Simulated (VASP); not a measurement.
Set up this calculation in VASP 6.6.1, as the native input.

- Task: single point
- Functional: PBE
- Potentials or basis: VASP PAW PBE potentials, release 64 (Ga_d, N)
- Cutoff: 520 eV
- k mesh: 10 × 10 × 4
- Occupations: gaussian, width 0.05 eV
- Spin: no spin polarisation
- Dipole correction: no
- Further INCAR settings: ALGO = Normal; EDIFF = 1e-07; NBANDS = 36

The structure of GaN lies in POSCAR:

```
GaN
1.0
    2.2742384928     -2.2742384928      0.0000000000
    2.2742384928      0.0000000000     -2.2742384928
    7.9598347247      2.8427981159      2.8427981159
Ga N
3 3
Direct
    0.4062250000     -0.5937750000      0.7917000000
   -0.0104416667     -0.0104416667      0.4583666667
    0.5728916667      0.5728916667      0.1250333333
    0.0103916667      0.0103916667      0.8750333333
    0.5937250000     -0.4062750000      0.5417000000
    0.1770583333      0.1770583333      0.2083666667
```

One way to write it, as run:

INCAR

```
  ALGO = Normal
  EDIFF = 1E-7
  ENCUT = 520
  GGA = PE
  ISIF = 2
  ISMEAR = 0
  LASPH = T
  LCHARG = T
  LELF = T
  LREAL = F
  LVHAR = T
  LWAVE = F
  NBANDS = 36
  NELM = 80
  PREC = Accurate
  SIGMA = 0.05
```

KPOINTS

```
k-points
0
Gamma
  10 10 4
```

Potentials or basis: VASP PAW PBE potentials, release 64 (Ga_d, N).

Run with:

```sh
$ cat potpaw_PBE.64/Ga_d/POTCAR potpaw_PBE.64/N/POTCAR > POTCAR
$ mpirun -np 1 vasp_std > vasp.out
```

Results of the run:

The pressure is -2.3 GPa. The largest force is 0.974 eV/Å and the band gap on the k mesh is 0.96 eV.

It took 4.8 min on 1 thread of Intel(R) Xeon(R) Platinum 8559C (Emerald Rapids), with other jobs on the host, peak memory 0.35 GiB.
